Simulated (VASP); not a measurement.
# Ti (Fm-3m) in VASP: settings compared

Aim: see how the results for Ti move with the level of theory and the settings. Levels: LDA, PBEsol, r2SCAN, PBE. Tasks: electric field gradients.

All numbers are computed with VASP 6.6.1; they aren't measurements. Logs are shortened: lines on timing, memory, paths and dates and some standing lists are left out, and cuts for length are marked.

## (1) The cell of the first run

It takes space group Fm-3m (No. 225, cubic). Conventional cell: a = 4.113 Å, b = 4.113 Å, c = 4.113 Å, α = 90.00°, β = 90.00°, γ = 90.00°. Within 3.8 Å of Ti (site symmetry m-3m) lie 12 Ti at 2.91 Å.

## (2) Electric field gradients, LDA

INCAR

```
SYSTEM = Ti
ALGO = Normal
EDIFF = 1E-8
ENCUT = 400
GGA_COMPAT = .False.
ISIF = 2
ISMEAR = -1
LASPH = .True.
LCHARG = .False.
LEFG = .True.
LREAL = .False.
LWAVE = .False.
NBANDS = 12
NELM = 120
PREC = Accurate
SIGMA = 0.05
```

KPOINTS

```
k-points
0
Gamma
  14 14 14
  0 0 0
```

POSCAR

```
Ti
1.0
    0.0000000000      2.0564785073      2.0564785073
    2.0564785073      0.0000000000      2.0564785073
    2.0564785073      2.0564785073      0.0000000000
Ti
1
Direct
    0.0000000000      0.0000000000      0.0000000000
```

Potentials or basis: VASP PAW LDA potentials, release 64 (Ti_sv).

On the command line:

```bash
$ cat potpaw_LDA.64/Ti_sv/POTCAR > POTCAR
$ mpirun -np 1 vasp_std > vasp.out
```

OUTCAR:

```text
SYSTEM = Ti
   EDIFF = 1E-8
   ENCUT = 400
   ISIF = 2
   ISMEAR = -1
   LASPH = .True.
   LREAL = .False.
   NELM = 120
   PREC = Accurate

 ion  position               nearest neighbor table
   1  0.000  0.000  0.000-

  LATTYP: Found a face centered cubic cell.
 ALAT       =     4.1129570146

  Lattice vectors:

 A1 = (   0.0000000000,   2.0564785073,   2.0564785073)
 A2 = (   2.0564785073,   0.0000000000,   2.0564785073)
 A3 = (   2.0564785073,   2.0564785073,   0.0000000000)

Analysis of symmetry for initial positions (statically):
=====================================================================
 Subroutine PRICEL returns:
 Original cell was already a primitive cell.

 Routine SETGRP: Setting up the symmetry group for a
 face centered cubic supercell.

 Subroutine GETGRP returns: Found 48 space group operations
[... 9 lines left out ...]

 Routine SETGRP: Setting up the symmetry group for a
 face centered cubic supercell.

 Subroutine GETGRP returns: Found 48 space group operations
[... 11 lines left out ...]
                                     Primitive cell

  volume of cell :      17.3941

  direct lattice vectors                    reciprocal lattice vectors
     0.000000000  2.056478507  2.056478507    -0.243134075  0.243134075  0.243134075
     2.056478507  0.000000000  2.056478507     0.243134075 -0.243134075  0.243134075
     2.056478507  2.056478507  0.000000000     0.243134075  0.243134075 -0.243134075

  length of vectors
     2.908299796  2.908299796  2.908299796     0.421120571  0.421120571  0.421120571

  position of ions in fractional coordinates (direct lattice)
     0.000000000  0.000000000  0.000000000

  ion indices of the primitive-cell ions
   primitive index   ion index
                 1           1

----------------------------------------------------------------------------------------

 KPOINTS: k-points

Automatic generation of k-mesh.
 Grid dimensions read from file:
 generate k-points for:   14   14   14

 Generating k-lattice:

  Cartesian coordinates                     Fractional coordinates (reciprocal lattice)
    -0.017366720  0.017366720  0.017366720     0.071428571  0.000000000  0.000000000
     0.017366720 -0.017366720  0.017366720     0.000000000  0.071428571  0.000000000
     0.017366720  0.017366720 -0.017366720     0.000000000  0.000000000  0.071428571

  Length of vectors
     0.030080041  0.030080041  0.030080041

  Shift w.r.t. Gamma in fractional coordinates (k-lattice)
     0.000000000  0.000000000  0.000000000

 Subroutine IBZKPT returns following result:
 ===========================================

 Found    104 irreducible k-points:

 Following reciprocal coordinates:
            Coordinates               Weight
  0.000000  0.000000  0.000000      1.000000
  0.071429  0.000000  0.000000      8.000000
  0.142857  0.000000  0.000000      8.000000
  0.214286  0.000000  0.000000      8.000000
  0.285714  0.000000  0.000000      8.000000
  0.357143  0.000000  0.000000      8.000000
[... 16 lines left out ...]
  0.214286  0.142857  0.000000     24.000000
  0.285714  0.142857  0.000000     24.000000
 [... further k-points ...]
   k-points           NKPTS =    104   k-points in BZ     NKDIM =    104   number of bands    NBANDS=     12
   number of dos      NEDOS =    301   number of ions     NIONS =      1
   total plane-waves  NPLWV =   8000
   dimension x,y,z NGX =    20 NGY =   20 NGZ =   20
   dimension x,y,z NGXF=    40 NGYF=   40 NGZF=   40
   ions per type =               1
   NGX,Y,Z   is equivalent  to a cutoff of  11.43, 11.43, 11.43 a.u.
   NGXF,Y,Z  is equivalent  to a cutoff of  22.87, 22.87, 22.87 a.u.
 SYSTEM =  Ti
   PREC   = accura    normal or accurate (medium, high low for compatibility)
   ISTART =      0    job   : 0-new  1-cont  2-samecut
   ICHARG =      2    charge: 1-file 2-atom 10-const
   ISPIN  =      1    spin polarized calculation?
   LNONCOLLINEAR =      F non collinear calculations
   LSORBIT =      F    spin-orbit coupling
   LASPH  =      T    aspherical Exc in radial PAW
   ENCUT  =  400.0 eV  29.40 Ry    5.42 a.u.   4.74  4.74  4.74*2*pi/ulx,y,z
   NELM   =    120;   NELMIN=  2; NELMDL= -5     # of ELM steps
   EDIFF  = 0.1E-07   stopping-criterion for ELM
   LREAL  =      F    real-space projection
   EDIFFG = 0.1E-06   stopping-criterion for IOM
   NSW    =      0    number of steps for IOM
   IBRION =     -1    ionic relax: 0-MD 1-quasi-New 2-CG
   NFREE  =      0    steps in history (QN), initial steepest desc. (CG)
   ISIF   =      2    stress and relaxation
   ISYM   =      2    0-nonsym 1-usesym 2-fastsym
   POTIM  = 0.5000    time-step for ionic-motion
   TEBEG  =    0.0;   TEEND  =   0.0 temperature during run
   PSTRESS=    0.0 pullay stress
   NELECT =      12.0000    total number of electrons
   NUPDOWN=      -1.0000    fix difference up-down
   EMIN   =  10.00;   EMAX   =-10.00  energy-range for DOS
   EFERMI =   0.00;   METHOD = LEGACY
   ISMEAR =    -1;   SIGMA  =   0.05  broadening in eV -4-tet -1-fermi 0-gaus
   EFERMI_NEDOS =   21; number of points for ismear=-14 and -15
   IALGO  =     38    algorithm
   IMIX   =      4    mixing-type and parameters
     AMIX     =   0.40;   BMIX     =  1.00
     AMIX_MAG =   1.60;   BMIX_MAG =  1.00
  volume/ion in A,a.u.               =      17.39       117.38
  Fermi-wavevector in a.u.,A,eV,Ry     =   1.446553  2.733589 28.470410  2.092516
  Thomas-Fermi vector in A             =   2.564609
   LORBIT       =      0    0 simple, 1 ext, 2 COOP (PROOUT), +10 PAW based schemes
   GGA     = CA    functional components
   LHFCALC =     F    Hartree Fock is set to
   AEXX    =    0.0000 exact exchange contribution
   IVDW    =     0    specifies the selected vdW correction
   LEPSILON=     F    determine dielectric tensor
   LRPA    =     F    only Hartree local field effects (RPA)
 non-spin polarized calculation
  energy-cutoff  :      400.00
  volume of cell :       17.39
 maximum number of plane-waves:       332
   NGX =  9   NGY =  9   NGZ =  9

 number of electron      12.0000001 magnetization

 Free energy of the ion-electron system (eV)
  ---------------------------------------------------
  ext. energy  EPLUGINS =         0.00000000
  ---------------------------------------------------
  free energy    TOTEN  =        -8.45859459 eV

  energy without entropy =       -8.44294502  energy(sigma->0) =       -8.45076980

 E-fermi :   7.9684     XC(G=0): -11.7782

 val. band max:        7.9482998390   @ k =   0.2143   0.1429   0.0000
 cond. band min:       7.9698241254   @ k =  -0.4286   0.2857   0.1429
 fundamental gap:      0.0215242864
 Fermi energy:         7.9683883637

 k-point     1 :       0.0000    0.0000    0.0000
  band No.  band energies     occupation
      1     -48.0429      2.00000
      2     -24.2820      2.00000
      3     -24.2820      2.00000
      4     -24.2820      2.00000
      5       1.9801      2.00000
      6       8.8140      0.00000
      7       8.8140      0.00000
      8       8.8140      0.00000
      9      10.4148      0.00000
     10      10.4148      0.00000
     11      23.3098      0.00000
     12      27.6899      0.00000

 k-point     2 :       0.0714    0.0000    0.0000
  band No.  band energies     occupation
      1     -48.0364      2.00000
      2     -24.3172      2.00000
      3     -24.2864      2.00000
      4     -24.2864      2.00000
      5       2.1453      2.00000
      6       8.7147      0.00000
      7       8.8733      0.00000
      8       8.8733      0.00000
      9      10.3776      0.00000
     10      10.3776      0.00000
     11      23.4378      0.00000
     12      26.4808      0.00000

 k-point     3 :       0.1429    0.0000    0.0000
  band No.  band energies     occupation
      1     -48.0182      2.00000
      2     -24.4154      2.00000
      3     -24.2987      2.00000
      4     -24.2987      2.00000
      5       2.6214      2.00000
      6       8.4603      0.00011
      7       9.0090      0.00000
      8       9.0090      0.00000
      9      10.3167      0.00000
     10      10.3167      0.00000
     11      23.4288      0.00000
     12      24.7349      0.00000
[... 286 lines left out ...]
 k-point    23 :       0.2143    0.1429    0.0000
  band No.  band energies     occupation
      1     -47.9906      2.00000
      2     -24.5021      2.00000
      3     -24.3506      2.00000
      4     -24.3452      2.00000
      5       3.3601      2.00000
      6       7.9483      1.19823
      7       9.2532      0.00000
      8       9.3848      0.00000
      9       9.7726      0.00000
     10      10.7086      0.00000
     11      23.5208      0.00000
     12      24.4185      0.00000

 k-point    24 :       0.2857    0.1429    0.0000
  band No.  band energies     occupation
      1     -47.9656      2.00000
      2     -24.6265      2.00000
      3     -24.3730      2.00000
      4     -24.3661      2.00000
      5       4.0923      2.00000
      6       7.6958      1.99146
      7       8.9489      0.00000
      8       9.4497      0.00000
      9      10.2016      0.00000
     10      10.9215      0.00000
     11      21.5635      0.00000
     12      24.1188      0.00000

 [... further k-points ...]
[... 5 lines left out ...]
  --------------------------------------------------------------------------------------
  -------------------------------------------------------------------------------------
  Total       -1.0250802     -1.0250802     -1.0250802      0.0000000      0.0000000      0.0000000
  in kB      -94.4204178    -94.4204178    -94.4204178      0.0000000      0.0000000      0.0000000
  external PRESSURE =     -94.4204178 kB  Pullay stress =       0.0000000 kB

 VOLUME and BASIS-vectors are now :
 -----------------------------------------------------------------------------
  energy-cutoff  :      400.00
  volume of cell :       17.39
      direct lattice vectors                 reciprocal lattice vectors
     0.000000000  2.056478507  2.056478507    -0.243134075  0.243134075  0.243134075
     2.056478507  0.000000000  2.056478507     0.243134075 -0.243134075  0.243134075
     2.056478507  2.056478507  0.000000000     0.243134075  0.243134075 -0.243134075

 POSITION                                       TOTAL-FORCE (eV/Angst)
 -----------------------------------------------------------------------------------
      0.00000      0.00000      0.00000         0.000000     -0.000000     -0.000000
 -----------------------------------------------------------------------------------
    total drift:                                0.000000      0.000000      0.000000

  FREE ENERGIE OF THE ION-ELECTRON SYSTEM (eV)
  ---------------------------------------------------
  free  energy   TOTEN  =        -8.4585945873 eV

  energy  without entropy=       -8.4429450163  energy(sigma->0) =       -8.45076980

 Electric field gradients (V/A^2)
---------------------------------------------------------------------
 ion       V_xx      V_yy      V_zz      V_xy      V_xz      V_yz
---------------------------------------------------------------------
   1      -0.000    -0.000     0.000     0.000     0.000     0.000
---------------------------------------------------------------------

 Electric field gradients after diagonalization (V/A^2)
 (convention: |V_zz| > |V_xx| > |V_yy|)
----------------------------------------------------------------------
 ion       V_xx      V_yy      V_zz     asymmetry (V_yy - V_xx)/ V_zz
----------------------------------------------------------------------
   1      -0.000    -0.000     0.000       0.000
----------------------------------------------------------------------

           NMR quadrupolar parameters

 Cq : quadrupolar parameter    Cq=e*Q*V_zz/h
 eta: asymmetry parameters     (V_yy - V_xx)/ V_zz
 Q  : nuclear electric quadrupole moment in mb (millibarn)
----------------------------------------------------------------------
 ion       Cq(MHz)       eta       Q (mb)
----------------------------------------------------------------------
   1       0.000       0.000       1.000
----------------------------------------------------------------------
```

It took 13 s on 1 thread of Intel Xeon 6975P-C, shared host; peak memory 0.13 GiB.

Results:

```yaml
Free_energy: -8.4586 eV
Pressure: -9.4 GPa
Band_gap_on_the_k_mesh: zero (band 6 reaches 8.81 eV, above the bottom of band 7 at 7.56 eV)
```

Caveat: without QUAD_EFG the Cq values of the log hold for a quadrupole moment of 1 mb, not for the nuclei.

(Continued in part 2 of 3.)
